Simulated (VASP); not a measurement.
# Zn2SnN2 (P-6m2) in VASP: notebook

Runs on Zn2SnN2. Level: PBE. Tasks: single point.

Program: VASP 6.6.1. These are calculated values, not measurements. Logs are shortened: lines on timing, memory, paths and dates and some standing lists are left out, and cuts for length are marked.

## (1) The cell of the first run

Symmetry: P-6m2, No. 187, hexagonal system. Conventional cell: a = 3.245 Å, b = 3.245 Å, c = 8.051 Å, α = 90.00°, β = 90.00°, γ = 120.00°. Zn (site symmetry 3m) has 3 N at 2.12 Å within 2.8 Å. Sn (site symmetry -6m2) has 6 Zn at 3.03 Å and 6 Sn at 3.25 Å and 6 N at 3.86 Å within 4.0 Å. N (site symmetry 3m) has 1 N at 1.31 Å within 1.7 Å.

## (2) Single point, PBE

INCAR reads:

```
SYSTEM = Zn2SnN2
  PREC = Accurate
  ENCUT = 520
  EDIFF = 1E-6
  ISMEAR = 0
  SIGMA = 0.1
  LREAL = .FALSE.
  LASPH = .TRUE.
  NELM = 80
  ALGO = Normal
  ISIF = 2
  LWAVE = .FALSE.
  LCHARG = .FALSE.
  GGA = PE
  NBANDS = 32
```

KPOINTS reads:

```
regular mesh
0
G
  6 6 4
  0 0 0
```

POSCAR reads:

```
Zn2SnN2
1.0
    3.2450626569      0.0000000000      0.0000000000
   -1.6225313284      2.8103066977      0.0000000000
    0.0000000000      0.0000000000      8.0510586263
Zn Sn N
2 1 2
Direct
    0.6666666667      0.3333333333      0.2951307632
    0.6666666667      0.3333333333      0.7048692368
    0.0000000000      0.0000000000      0.0000000000
    0.3333333333      0.6666666667      0.5811870799
    0.3333333333      0.6666666667      0.4188129201
```

Potentials or basis: VASP PAW PBE potentials, release 64 (Zn, Sn_d, N).

The run is started by

```console
$ cat potpaw_PBE.64/Zn/POTCAR potpaw_PBE.64/Sn_d/POTCAR potpaw_PBE.64/N/POTCAR > POTCAR
$ mpirun -np 1 vasp_std > vasp.out
```

OUTCAR:

```text
SYSTEM = Zn2SnN2
   PREC = Accurate
   ENCUT = 520
   EDIFF = 1E-6
   ISMEAR = 0
   LREAL = .FALSE.
   LASPH = .TRUE.
   NELM = 80
   ISIF = 2
   GGA = PE

 ion  position               nearest neighbor table
   1  0.667  0.333  0.295-   5 2.12   5 2.12   5 2.12   3 3.03   3 3.03   3 3.03
   2  0.667  0.333  0.705-   4 2.12   4 2.12   4 2.12   3 3.03   3 3.03   3 3.03
   3  0.000  0.000  0.000-   1 3.03   2 3.03   1 3.03   2 3.03   1 3.03   2 3.03
   4  0.333  0.667  0.581-   5 1.31   2 2.12   2 2.12   2 2.12
   5  0.333  0.667  0.419-   4 1.31   1 2.12   1 2.12   1 2.12

  LATTYP: Found a hexagonal cell.
 ALAT       =     3.2450626569
 C/A-ratio  =     2.4810179271

  Lattice vectors:

 A1 = (   3.2450626569,   0.0000000000,   0.0000000000)
 A2 = (  -1.6225313284,   2.8103066977,   0.0000000000)
 A3 = (   0.0000000000,   0.0000000000,   8.0510586263)

Analysis of symmetry for initial positions (statically):
=====================================================================
 Subroutine PRICEL returns:
 Original cell was already a primitive cell.

 Routine SETGRP: Setting up the symmetry group for a
 hexagonal supercell.

 Subroutine GETGRP returns: Found 12 space group operations
 (whereof 12 operations were pure point group operations)
 out of a pool of 24 trial point group operations.

The static configuration has the point symmetry D_3h.

Analysis of symmetry for dynamics (positions and initial velocities):
=====================================================================
 Subroutine PRICEL returns:
 Original cell was already a primitive cell.

 Routine SETGRP: Setting up the symmetry group for a
 hexagonal supercell.

 Subroutine GETGRP returns: Found 12 space group operations
 (whereof 12 operations were pure point group operations)
 out of a pool of 24 trial point group operations.

The dynamic configuration has the point symmetry D_3h.

 Subroutine INISYM returns: Found 12 space group operations
 (whereof 12 operations are pure point group operations),
 and found     1 'primitive' translations

----------------------------------------------------------------------------------------

                                     Primitive cell

  volume of cell :      73.4226

  direct lattice vectors                    reciprocal lattice vectors
     3.245062657  0.000000000  0.000000000     0.308160460  0.177916524  0.000000000
    -1.622531328  2.810306698  0.000000000     0.000000000  0.355833049  0.000000000
     0.000000000  0.000000000  8.051058626     0.000000000  0.000000000  0.124207268

  length of vectors
     3.245062657  3.245062657  8.051058626     0.355833049  0.355833049  0.124207268

  position of ions in fractional coordinates (direct lattice)
     0.666666667  0.333333333  0.295130763
     0.666666667  0.333333333  0.704869237
     0.000000000  0.000000000  0.000000000
     0.333333333  0.666666667  0.581187080
     0.333333333  0.666666667  0.418812920

  ion indices of the primitive-cell ions
   primitive index   ion index
                 1           1
                 2           2
                 3           3
                 4           4
                 5           5

----------------------------------------------------------------------------------------

 KPOINTS: regular mesh

Automatic generation of k-mesh.
 Grid dimensions read from file:
 generate k-points for:    6    6    4

 Generating k-lattice:

  Cartesian coordinates                     Fractional coordinates (reciprocal lattice)
     0.051360077  0.029652754  0.000000000     0.166666667  0.000000000  0.000000000
     0.000000000  0.059305508  0.000000000     0.000000000  0.166666667  0.000000000
     0.000000000  0.000000000  0.031051817     0.000000000  0.000000000  0.250000000

  Length of vectors
     0.059305508  0.059305508  0.031051817

  Shift w.r.t. Gamma in fractional coordinates (k-lattice)
     0.000000000  0.000000000  0.000000000

 Subroutine IBZKPT returns following result:
 ===========================================

 Found     21 irreducible k-points:

 Following reciprocal coordinates:
            Coordinates               Weight
  0.000000  0.000000  0.000000      1.000000
  0.166667  0.000000  0.000000      6.000000
  0.333333  0.000000  0.000000      6.000000
  0.500000  0.000000  0.000000      3.000000
  0.166667  0.166667  0.000000      6.000000
  0.333333  0.166667  0.000000     12.000000
[... 13 lines left out ...]
  0.333333  0.166667  0.500000     12.000000
  0.333333  0.333333  0.500000      2.000000
   k-points           NKPTS =     21   k-points in BZ     NKDIM =     21   number of bands    NBANDS=     32
   number of dos      NEDOS =    301   number of ions     NIONS =      5
   total plane-waves  NPLWV =  34560
   dimension x,y,z NGX =    24 NGY =   24 NGZ =   60
   dimension x,y,z NGXF=    48 NGYF=   48 NGZF=  120
   ions per type =               2   1   2
   NGX,Y,Z   is equivalent  to a cutoff of  12.30, 12.30, 12.39 a.u.
   NGXF,Y,Z  is equivalent  to a cutoff of  24.59, 24.59, 24.78 a.u.
 SYSTEM =  Zn2SnN2
   PREC   = accura    normal or accurate (medium, high low for compatibility)
   ISTART =      0    job   : 0-new  1-cont  2-samecut
   ICHARG =      2    charge: 1-file 2-atom 10-const
   ISPIN  =      1    spin polarized calculation?
   LNONCOLLINEAR =      F non collinear calculations
   LSORBIT =      F    spin-orbit coupling
   LASPH  =      T    aspherical Exc in radial PAW
   ENCUT  =  520.0 eV  38.22 Ry    6.18 a.u.   6.03  6.03 14.97*2*pi/ulx,y,z
   NELM   =     80;   NELMIN=  2; NELMDL= -5     # of ELM steps
   EDIFF  = 0.1E-05   stopping-criterion for ELM
   LREAL  =      F    real-space projection
   EDIFFG = 0.1E-04   stopping-criterion for IOM
   NSW    =      0    number of steps for IOM
   IBRION =     -1    ionic relax: 0-MD 1-quasi-New 2-CG
   NFREE  =      0    steps in history (QN), initial steepest desc. (CG)
   ISIF   =      2    stress and relaxation
   ISYM   =      2    0-nonsym 1-usesym 2-fastsym
   POTIM  = 0.5000    time-step for ionic-motion
   TEBEG  =    0.0;   TEEND  =   0.0 temperature during run
   PSTRESS=    0.0 pullay stress
   NELECT =      48.0000    total number of electrons
   NUPDOWN=      -1.0000    fix difference up-down
   EMIN   =  10.00;   EMAX   =-10.00  energy-range for DOS
   EFERMI =   0.00;   METHOD = LEGACY
   ISMEAR =     0;   SIGMA  =   0.10  broadening in eV -4-tet -1-fermi 0-gaus
   EFERMI_NEDOS =   21; number of points for ismear=-14 and -15
   IALGO  =     38    algorithm
   IMIX   =      4    mixing-type and parameters
     AMIX     =   0.40;   BMIX     =  1.00
     AMIX_MAG =   1.60;   BMIX_MAG =  1.00
  volume/ion in A,a.u.               =      14.68        99.10
  Fermi-wavevector in a.u.,A,eV,Ry     =   1.420840  2.684999 27.467273  2.018788
  Thomas-Fermi vector in A             =   2.541713
   LORBIT       =      0    0 simple, 1 ext, 2 COOP (PROOUT), +10 PAW based schemes
   GGA     = PE    functional components
   LHFCALC =     F    Hartree Fock is set to
   AEXX    =    0.0000 exact exchange contribution
   IVDW    =     0    specifies the selected vdW correction
   LEPSILON=     F    determine dielectric tensor
   LRPA    =     F    only Hartree local field effects (RPA)
 non-spin polarized calculation
 Gauss-broadening in eV      SIGMA  =   0.10
  energy-cutoff  :      520.00
  volume of cell :       73.42
 maximum number of plane-waves:      2016
   NGX = 13   NGY = 13   NGZ = 29

 number of electron      48.0000025 magnetization

 Free energy of the ion-electron system (eV)
  ---------------------------------------------------
  ext. energy  EPLUGINS =         0.00000000
  ---------------------------------------------------
  free energy    TOTEN  =       -21.15835960 eV

  energy without entropy =      -21.14997380  energy(sigma->0) =      -21.15416670

 E-fermi :   5.5160     XC(G=0): -10.9979

 val. band max:        5.5089813935   @ k =   0.5000   0.0000   0.5000
 cond. band min:       5.5452591486   @ k =   0.5000   0.0000   0.2500
 fundamental gap:      0.0362777551
 Fermi energy:         5.5159973005

 k-point     1 :       0.0000    0.0000    0.0000
  band No.  band energies     occupation
      1     -16.2271      2.00000
      2     -16.2271      2.00000
      3     -16.1644      2.00000
      4     -16.0388      2.00000
      5     -16.0388      2.00000
      6     -15.4337      2.00000
[... 24 lines left out ...]
     31      15.4233      0.00000
     32      15.4233      0.00000

 k-point     2 :       0.1667    0.0000    0.0000
  band No.  band energies     occupation
      1     -16.2403      2.00000
      2     -16.1780      2.00000
      3     -16.1288      2.00000
      4     -16.0667      2.00000
      5     -16.0451      2.00000
      6     -15.3286      2.00000
[... 24 lines left out ...]
     31      13.5791      0.00000
     32      14.7892      0.00000

 k-point     3 :       0.3333    0.0000    0.0000
  band No.  band energies     occupation
      1     -16.2750      2.00000
      2     -16.1216      2.00000
      3     -16.0781      2.00000
      4     -16.0577      2.00000
      5     -16.0513      2.00000
      6     -15.1076      2.00000
[... 24 lines left out ...]
     31      13.1200      0.00000
     32      13.4245      0.00000

 k-point     4 :       0.5000    0.0000    0.0000
  band No.  band energies     occupation
      1     -16.2934      2.00000
      2     -16.1485      2.00000
      3     -16.0640      2.00000
      4     -16.0274      2.00000
      5     -16.0126      2.00000
      6     -14.9913      2.00000
[... 24 lines left out ...]
     31      13.0899      0.00000
     32      14.1157      0.00000

 k-point     5 :       0.1667    0.1667    0.0000
  band No.  band energies     occupation
      1     -16.2347      2.00000
      2     -16.1498      2.00000
      3     -16.1028      2.00000
      4     -16.0598      2.00000
      5     -16.0562      2.00000
      6     -15.1646      2.00000
[... 479 lines left out ...]
     31      12.6729      0.00000
     32      12.9767      0.00000

 k-point    19 :       0.1667    0.1667    0.5000
  band No.  band energies     occupation
      1     -16.2347      2.00000
      2     -16.1497      2.00000
      3     -16.1030      2.00000
      4     -16.0599      2.00000
      5     -16.0561      2.00000
      6     -15.1644      2.00000
[... 24 lines left out ...]
     31      13.7886      0.00000
     32      14.2659      0.00000

 k-point    20 :       0.3333    0.1667    0.5000
  band No.  band energies     occupation
      1     -16.2378      2.00000
      2     -16.1345      2.00000
      3     -16.0822      2.00000
      4     -16.0783      2.00000
      5     -16.0156      2.00000
      6     -14.9927      2.00000
[... 24 lines left out ...]
     31      12.1527      0.00000
     32      13.1438      0.00000

 k-point    21 :       0.3333    0.3333    0.5000
  band No.  band energies     occupation
      1     -16.1397      2.00000
      2     -16.1357      2.00000
      3     -16.1165      2.00000
      4     -16.1129      2.00000
      5     -16.0275      2.00000
      6     -14.9350      2.00000
[... 24 lines left out ...]
     31      12.1073      0.00000
     32      12.4306      0.00000

------------------------ aborting loop because EDIFF is reached ----------------------------------------

  FORCE on cell =-STRESS in cart. coord.  units (eV):
  Direction    XX          YY          ZZ          XY          YZ          ZX
  --------------------------------------------------------------------------------------
  -------------------------------------------------------------------------------------
  Total        0.1725130      0.1725130      0.3349090      0.0000000      0.0000000      0.0000000
  in kB        3.7644602      3.7644602      7.3081530      0.0000000      0.0000000      0.0000000
  external PRESSURE =       4.9456912 kB  Pullay stress =       0.0000000 kB

 VOLUME and BASIS-vectors are now :
 -----------------------------------------------------------------------------
  energy-cutoff  :      520.00
  volume of cell :       73.42
      direct lattice vectors                 reciprocal lattice vectors
     3.245062657  0.000000000  0.000000000     0.308160460  0.177916524  0.000000000
    -1.622531328  2.810306698  0.000000000     0.000000000  0.355833049  0.000000000
     0.000000000  0.000000000  8.051058626     0.000000000  0.000000000  0.124207268

 POSITION                                       TOTAL-FORCE (eV/Angst)
 -----------------------------------------------------------------------------------
      1.62253      0.93677      2.37612        -0.000000     -0.000000     -0.031235
      1.62253      0.93677      5.67494         0.000000     -0.000000      0.031235
      0.00000      0.00000      0.00000         0.000000     -0.000000      0.000000
     -0.00000      1.87354      4.67917        -0.000000      0.000000      0.106090
     -0.00000      1.87354      3.37189        -0.000000      0.000000     -0.106090
 -----------------------------------------------------------------------------------
    total drift:                                0.000001     -0.000000      0.000000

  FREE ENERGIE OF THE ION-ELECTRON SYSTEM (eV)
  ---------------------------------------------------
  free  energy   TOTEN  =       -21.1583596016 eV

  energy  without entropy=      -21.1499738008  energy(sigma->0) =      -21.15416670
```

Run time: 33 s. Hardware: 1 thread of AMD EPYC 7R13 (Zen 3), shared host; peak memory 0.17 GiB.

What came out:

| Item | Value |
| --- | --- |
| Free energy | -21.1584 eV |
| Pressure | 0.5 GPa |
| Largest force | 0.106 eV/Å |
| Band gap on the k mesh | zero (band 24 reaches 6.66 eV, above the bottom of band 25 at 3.48 eV) |

Forces on the atoms (eV/Å):
```
Zn   0.000  0.000 -0.031
Zn   0.000  0.000  0.031
Sn   0.000  0.000  0.000
N    0.000  0.000  0.106
N    0.000  0.000 -0.106
```

Caveat: the k points lie up to 0.37 Å⁻¹ apart; spin-orbit coupling is left out, which moves the levels of the heavy elements.

(Continued in part 2 of 2.)
